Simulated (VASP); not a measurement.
Input of a VASP 6.6.1 run:

The input INCAR:

```
ALGO = Normal
EDIFF = 1E-6
ENCUT = 600
GGA_COMPAT = False
ISIF = 2
ISMEAR = -1
LASPH = True
LCHARG = False
LREAL = False
LWAVE = False
NBANDS = 24
NELM = 120
PREC = Accurate
SIGMA = 0.01
```

File KPOINTS:

```
k-points
0
Gamma
  6 6 6
```

The input POSCAR:

```
ScF3
1.0
    3.9731640487      0.0000000000      0.0000000000
    0.0000000000      3.9731640487      0.0000000000
    0.0000000000      0.0000000000      3.9731640487
Sc F
1 3
Direct
    0.0000000000      0.0000000000      0.0000000000
    0.5000000000      0.0000000000      0.0000000000
    0.0000000000      0.5000000000      0.0000000000
    0.0000000000      0.0000000000      0.5000000000
```

Potentials or basis: VASP PAW LDA potentials, release 64 (Sc_sv, F).

Run with:

```bash
$ cat potpaw_LDA.64/Sc_sv/POTCAR potpaw_LDA.64/F/POTCAR > POTCAR
$ mpirun -np 1 vasp_std > vasp.out
```

**Question.** Estimate the band gap on the k mesh.

**Answer.** 6.34 eV (least direct gap 6.87 eV).

**Question.** Estimate the pressure.

**Answer.** 0.6 GPa.

A k mesh can miss the band edges. As with any semilocal functional, this LDA gap is likely too small.

Time and hardware: the LDA single point behind this (4 atoms in its input) took 16 s of wall time on one MPI rank of Intel Xeon (Emerald Rapids). The host was shared with other jobs, which can slow a run.
